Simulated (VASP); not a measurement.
Here is a VASP 6.6.1 calculation.

INCAR

```
SYSTEM = C
ALGO = Normal ; EDIFF = 1E-7
EDIFFG = -0.002 ; ENCUT = 600
GGA_COMPAT = .FALSE. ; IBRION = 2
ISIF = 3 ; ISMEAR = 0
LASPH = .TRUE. ; LCHARG = .FALSE.
LREAL = .FALSE. ; LWAVE = .FALSE.
NELM = 120 ; NELMIN = 4
NSW = 80 ; PREC = Accurate
SIGMA = 0.01
```

File KPOINTS:

```
k-points
0
G
  10 10 10
  0 0 0
```

POSCAR

```
C
1.0
    0.0000000000      1.7835000000      1.7835000000
    1.7835000000      0.0000000000      1.7835000000
    1.7835000000      1.7835000000      0.0000000000
C
2
Direct
    0.0000000000      0.0000000000      0.0000000000
    0.2500000000      0.2500000000      0.2500000000
```

Potentials or basis: VASP PAW LDA potentials, release 64 (C).

Launch:

```sh
$ cat potpaw_LDA.64/C/POTCAR > POTCAR
$ mpirun -np 1 vasp_std > vasp.out
```

Q: Predict the relaxed volume.

A: 5.52 Å³/atom.

Q: Predict the relaxed cell.

A: a = 2.499 Å, b = 2.499 Å, c = 2.499 Å, α = 60.00°, β = 60.00°, γ = 60.00°.

Step by step:
| step | energy change (eV) | largest force (eV/Å) | pressure (GPa) | volume (Å³) |
| --- | --- | --- | --- | --- |
| 1 | 0.0000 | 0.0000 | -12.46 | 11.35 |
| 2 | 0.0091 | 0.0000 | 18.10 | 10.64 |
| 3 | -0.0125 | 0.0000 | -0.11 | 11.03 |
| 4 | -0.0125 | 0.0000 | 0.15 | 11.03 |
| 5 | -0.0125 | 0.0000 | -0.16 | 11.03 |
| 6 | -0.0125 | 0.0000 | 0.00 | 11.03 |

Time and hardware: the LDA cell relaxation behind this (2 atoms in its input) took 20 s on one MPI rank of AMD EPYC (Zen 3). The host was shared with other jobs.
